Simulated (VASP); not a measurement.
# BeC2 (I4/mmm) in VASP: vibrations by perturbation theory with PBE

Aim: the vibrations by perturbation theory of BeC2 with PBE.

Everything below comes from runs of VASP 6.6.1. Logs are shortened: lines on timing, memory, paths and dates and some standing lists are left out, and cuts for length are marked.

## 1. The cell of the first run

It takes space group I4/mmm (No. 139, tetragonal). The conventional cell has a = 3.198 Å, b = 3.198 Å, c = 4.649 Å, α = 90.00°, β = 90.00°, γ = 90.00°. Within 2.4 Å of Be (site symmetry 4/mmm) lie 10 C at 1.70 to 2.35 Å. Within 1.8 Å of C (site symmetry 4mm) lie 1 C at 1.25 Å and 1 Be at 1.70 Å.

## 2. Vibrations by perturbation theory, PBE

Contents of INCAR:

```
SYSTEM = BeC2
PREC = Accurate ; ENCUT = 520
EDIFF = 1E-8 ; ISMEAR = 0
SIGMA = 0.01 ; LREAL = .False.
LASPH = .True. ; NELM = 80
ALGO = Normal ; ISIF = 2
LWAVE = .False. ; LCHARG = .False.
GGA = PE ; NBANDS = 12
IBRION = 8 ; NSW = 1
```

Contents of KPOINTS:

```
Automatic mesh
0
Gamma
  8 8 8
  0 0 0
```

Contents of POSCAR:

```
BeC2
1.0
   -1.5990749038      1.5990749038      2.3247317614
    1.5990749038     -1.5990749038      2.3247317614
    1.5990749038      1.5990749038     -2.3247317614
Be C
1 2
Direct
    0.0000000000      0.0000000000      0.0000000000
    0.6342128091      0.6342128091      0.0000000000
    0.3657871909      0.3657871909      0.0000000000
```

Potentials or basis: VASP PAW PBE potentials, release 64 (Be, C).

Command:

```
> cat potpaw_PBE.64/Be/POTCAR potpaw_PBE.64/C/POTCAR > POTCAR
> mpirun -np 1 vasp_std > vasp.out
```

OUTCAR:

```text
SYSTEM = BeC2
   PREC = Accurate
   ENCUT = 520
   EDIFF = 1E-8
   ISMEAR = 0
   LREAL = .False.
   LASPH = .True.
   NELM = 80
   ISIF = 2
   GGA = PE
   IBRION = 8
   NSW = 1

 ion  position               nearest neighbor table
   1  0.000  0.000  0.000-   2 1.70   3 1.70
   2  0.634  0.634  0.000-   3 1.25   1 1.70
   3  0.366  0.366  0.000-   2 1.25   1 1.70

  LATTYP: Found a body centered tetragonal cell.
 ALAT       =     3.1981498076
 C/A-ratio  =     1.4537979152

  Lattice vectors:

 A1 = (  -1.5990749038,   1.5990749038,   2.3247317614)
 A2 = (   1.5990749038,  -1.5990749038,   2.3247317614)
 A3 = (   1.5990749038,   1.5990749038,  -2.3247317614)

Analysis of symmetry for initial positions (statically):
=====================================================================
 Subroutine PRICEL returns:
 Original cell was already a primitive cell.

 Routine SETGRP: Setting up the symmetry group for a
 body centered tetragonal supercell.

 Subroutine GETGRP returns: Found 16 space group operations
 (whereof 16 operations were pure point group operations)
 out of a pool of 16 trial point group operations.

The static configuration has the point symmetry D_4h.

Analysis of symmetry for dynamics (positions and initial velocities):
=====================================================================
 Subroutine PRICEL returns:
 Original cell was already a primitive cell.

 Routine SETGRP: Setting up the symmetry group for a
 body centered tetragonal supercell.

 Subroutine GETGRP returns: Found 16 space group operations
 (whereof 16 operations were pure point group operations)
 out of a pool of 16 trial point group operations.

The dynamic configuration has the point symmetry D_4h.

 Subroutine INISYM returns: Found 16 space group operations
 (whereof 16 operations are pure point group operations),
 and found     1 'primitive' translations

----------------------------------------------------------------------------------------

                                     Primitive cell

  volume of cell :      23.7777

  direct lattice vectors                    reciprocal lattice vectors
    -1.599074904  1.599074904  2.324731761     0.000000000  0.312680787  0.215078577
     1.599074904 -1.599074904  2.324731761     0.312680787  0.000000000  0.215078577
     1.599074904  1.599074904 -2.324731761     0.312680787  0.312680787  0.000000000

  length of vectors
     3.243217362  3.243217362  3.243217362     0.379510302  0.379510302  0.442197410

  position of ions in fractional coordinates (direct lattice)
     0.000000000  0.000000000  0.000000000
     0.634212809  0.634212809  0.000000000
     0.365787191  0.365787191  0.000000000

  ion indices of the primitive-cell ions
   primitive index   ion index
                 1           1
                 2           2
                 3           3

----------------------------------------------------------------------------------------

 KPOINTS: Automatic mesh

Automatic generation of k-mesh.
 Grid dimensions read from file:
 generate k-points for:    8    8    8

 Generating k-lattice:

  Cartesian coordinates                     Fractional coordinates (reciprocal lattice)
     0.000000000  0.039085098  0.026884822     0.125000000  0.000000000  0.000000000
     0.039085098  0.000000000  0.026884822     0.000000000  0.125000000  0.000000000
     0.039085098  0.039085098  0.000000000     0.000000000  0.000000000  0.125000000

  Length of vectors
     0.047438788  0.047438788  0.055274676

  Shift w.r.t. Gamma in fractional coordinates (k-lattice)
     0.000000000  0.000000000  0.000000000

 Subroutine IBZKPT returns following result:
 ===========================================

 Found     59 irreducible k-points:

 Following reciprocal coordinates:
            Coordinates               Weight
  0.000000  0.000000  0.000000      1.000000
  0.125000  0.000000  0.000000      8.000000
  0.250000  0.000000  0.000000      8.000000
[... 45 lines left out ...]
   NFREE  =      0    steps in history (QN), initial steepest desc. (CG)
   ISIF   =      2    stress and relaxation
   ISYM   =      2    0-nonsym 1-usesym 2-fastsym
   POTIM  = 0.5000    time-step for ionic-motion
   TEBEG  =    0.0;   TEEND  =   0.0 temperature during run
   PSTRESS=    0.0 pullay stress
   NELECT =      10.0000    total number of electrons
   NUPDOWN=      -1.0000    fix difference up-down
   EMIN   =  10.00;   EMAX   =-10.00  energy-range for DOS
   EFERMI =   0.00;   METHOD = LEGACY
   ISMEAR =     0;   SIGMA  =   0.01  broadening in eV -4-tet -1-fermi 0-gaus
   EFERMI_NEDOS =   21; number of points for ismear=-14 and -15
   IALGO  =     38    algorithm
   IMIX   =      4    mixing-type and parameters
     AMIX     =   0.40;   BMIX     =  1.00
     AMIX_MAG =   1.60;   BMIX_MAG =  1.00
  volume/ion in A,a.u.               =       7.93        53.49
  Fermi-wavevector in a.u.,A,eV,Ry     =   1.226548  2.317840 20.468889  1.504421
  Thomas-Fermi vector in A             =   2.361545
   LORBIT       =      0    0 simple, 1 ext, 2 COOP (PROOUT), +10 PAW based schemes
   GGA     = PE    functional components
   LHFCALC =     F    Hartree Fock is set to
   AEXX    =    0.0000 exact exchange contribution
   IVDW    =     0    specifies the selected vdW correction
   LEPSILON=     F    determine dielectric tensor
   LRPA    =     F    only Hartree local field effects (RPA)
 non-spin polarized calculation
 Gauss-broadening in eV      SIGMA  =   0.01
  energy-cutoff  :      520.00
  volume of cell :       23.78
 maximum number of plane-waves:       652
   NGX = 13   NGY = 13   NGZ = 13

--------------------------------------- Ionic step        1  -------------------------------------------

 number of electron      10.0000001 magnetization

 Free energy of the ion-electron system (eV)
  ---------------------------------------------------
  ext. energy  EPLUGINS =         0.00000000
  ---------------------------------------------------
  free energy    TOTEN  =       -19.27243074 eV

  energy without entropy =      -19.27240037  energy(sigma->0) =      -19.27241556

 E-fermi :   5.3313     XC(G=0): -11.1074

 val. band max:        5.3214360524   @ k =   0.5000   0.5000   0.2500
 cond. band min:       5.3382010177   @ k =   0.5000   0.5000   0.0000
 fundamental gap:      0.0167649654
 Fermi energy:         5.3312804405

 k-point     1 :       0.0000    0.0000    0.0000
  band No.  band energies     occupation
      1     -11.0088      2.00000
      2      -0.0265      2.00000
      3       2.4511      2.00000
      4       4.6333      2.00000
      5       4.6333      2.00000
      6       8.2546      0.00000
      7       8.2546      0.00000
      8      14.2606      0.00000
      9      14.2606      0.00000
     10      15.6706      0.00000
     11      16.2276      0.00000
     12      18.3675      0.00000
[... 331 lines left out ...]
 k-point    24 :       0.3750    0.1250    0.1250
  band No.  band energies     occupation
      1      -8.9790      2.00000
      2      -2.7625      2.00000
      3       0.3693      2.00000
      4       1.7206      2.00000
      5       2.0772      2.00000
      6       9.6764      0.00000
      7      10.3559      0.00000
      8      14.3931      0.00000
      9      14.7848      0.00000
     10      15.7587      0.00000
     11      22.8859      0.00000
     12      23.8804      0.00000

 [... further k-points ...]
[... 5 lines left out ...]
  --------------------------------------------------------------------------------------
  -------------------------------------------------------------------------------------
  Total        3.2589026      3.2589026      3.3634695      0.0000000     -0.0000000      0.0000000
  in kB      219.5894686    219.5894686    226.6353319      0.0000000     -0.0000000      0.0000000
  external PRESSURE =     221.9380897 kB  Pullay stress =       0.0000000 kB

 VOLUME and BASIS-vectors are now :
 -----------------------------------------------------------------------------
  energy-cutoff  :      520.00
  volume of cell :       23.78
      direct lattice vectors                 reciprocal lattice vectors
    -1.599074904  1.599074904  2.324731761     0.000000000  0.312680787  0.215078577
     1.599074904 -1.599074904  2.324731761     0.312680787  0.000000000  0.215078577
     1.599074904  1.599074904 -2.324731761     0.312680787  0.312680787  0.000000000

 POSITION                                       TOTAL-FORCE (eV/Angst)
 -----------------------------------------------------------------------------------
      0.00000      0.00000      0.00000        -0.000000     -0.000000     -0.000000
      0.00000      0.00000      2.94875         0.000000      0.000000      0.135390
      0.00000      0.00000      1.70071        -0.000000     -0.000000     -0.135390
 -----------------------------------------------------------------------------------
    total drift:                                0.000000      0.000000      0.000000

  FREE ENERGIE OF THE ION-ELECTRON SYSTEM (eV)
  ---------------------------------------------------
  free  energy   TOTEN  =       -19.2724307436 eV

  energy  without entropy=      -19.2724003683  energy(sigma->0) =      -19.27241556

[... ionic steps 2 to 3 ...]

--------------------------------------- Ionic step        4  -------------------------------------------

------------------------ aborting loop because EDIFF is reached ----------------------------------------
[... 11 lines left out ...]
[... ionic steps 8 to 8 ...]

--------------------------------------- Ionic step        9  -------------------------------------------

 Free energy of the ion-electron system (eV)
  ---------------------------------------------------
  ---------------------------------------------------
  free energy    TOTEN  =        -0.13986433 eV

  energy without entropy =       -0.13986257

------------------------ aborting loop because EDIFF is reached ----------------------------------------

 INTERNAL STRAIN TENSOR  FOR ION    2  DIRECTION 3   (eV/Angst):
 -----------------------------------------------------------------------------
    -7.45222  0.00000  0.00000
     0.00000 -7.45222 -0.00000
     0.00000 -0.00000-67.51073

 INTERNAL STRAIN TENSOR FOR ION    3 for displacements in x,y,z  (eV/Angst):
          X           Y           Z          XY          YZ          ZX
  --------------------------------------------------------------------------------
  x     0.00000     0.00000     0.00000     0.00000     0.00000    -1.81778
  y     0.00000     0.00000     0.00000     0.00000    -2.62285     0.00000
  z     7.45222     7.45222    67.51073     0.00000     0.00000     0.00000

 SECOND DERIVATIVES (NOT SYMMETRIZED)
 ------------------------------------
               1X          1Y          1Z          2X          2Y          2Z          3X          3Y          3Z
  1X     5.153744    0.000000    0.000000   -2.576872    0.000000    0.000000   -2.576872    0.000000    0.000000
  1Y     0.000000    5.153744    0.000000    0.000000   -2.576872    0.000000    0.000000   -2.576872    0.000000
  1Z     0.000000    0.000000  -27.037934    0.000000   -0.000000   13.518967    0.000000   -0.000000   13.518967
  2X    -2.574271    0.000000    0.000000   -3.150685    0.000000    0.000000    5.724956    0.000000    0.000000
  2Y     0.000000   -2.574271    0.000000    0.000000   -3.150685    0.000000    0.000000    5.724956    0.000000
  2Z     0.000000    0.000000   13.518429    0.000000    0.000000  -82.759261    0.000000    0.000000   69.240832
  3X    -2.574271    0.000000    0.000000    5.724956    0.000000    0.000000   -3.150685    0.000000    0.000000
  3Y     0.000000   -2.574271    0.000000    0.000000    5.724956    0.000000    0.000000   -3.150685    0.000000
  3Z     0.000000    0.000000   13.518429    0.000000    0.000000   69.240832    0.000000    0.000000  -82.759261

 Eigenvectors and eigenvalues of the dynamical matrix
 ----------------------------------------------------

   1 f  =   55.613864 THz   349.432213 2PiTHz 1855.078820 cm-1   230.000357 meV
             X         Y         Z           dx          dy          dz
      0.000000  0.000000  0.000000     0.000000    0.000000   -0.000000
      0.000000  0.000000  2.948749    -0.000000   -0.000000   -0.707107
      0.000000  0.000000  1.700714     0.000000    0.000000    0.707107
[... 43 lines left out ...]
   9 f/i=   13.861181 THz    87.092369 2PiTHz  462.359233 cm-1    57.325213 meV
             X         Y         Z           dx          dy          dz
      0.000000  0.000000  0.000000     0.470402   -0.711400    0.000000
      0.000000  0.000000  2.948749    -0.203641    0.307971    0.000000
      0.000000  0.000000  1.700714    -0.203641    0.307971    0.000000

--------------------------------------------------------------------------------------------------------

 ELASTIC MODULI CONTR FROM IONIC RELAXATION (kBar)
 Direction    XX          YY          ZZ          XY          YZ          ZX
 --------------------------------------------------------------------------------
 XX         -49.2376    -49.2376   -446.0510      0.0000      0.0000      0.0000
 YY         -49.2376    -49.2376   -446.0510      0.0000      0.0000      0.0000
 ZZ        -446.0510   -446.0510  -4040.8426      0.0000      0.0000      0.0000
 XY           0.0000      0.0000      0.0000      0.0000      0.0000      0.0000
 YZ           0.0000      0.0000      0.0000      0.0000   -104.4520     -0.0000
 ZX           0.0000      0.0000      0.0000      0.0000     -0.0000    -50.1709
 --------------------------------------------------------------------------------
```

Wall time 2 min (1 thread of Intel Xeon Platinum 8259CL at 2.50GHz (Skylake/Cascade Lake), shared host); peak memory 0.23 GiB.

Results:

```
Highest phonon frequency at Γ : 1855 cm⁻¹
Most unstable mode            : 462i cm⁻¹
```

Phonon frequencies in cm⁻¹ (negative: imaginary):
| q point | frequencies |
| --- | --- |
| (0.000, 0.000, 0.000) | -462 -462 0 0 0 448 448 1059 1855 |

Caveat: the cell stands under pressure or tension, which shifts response properties; some modes are imaginary.
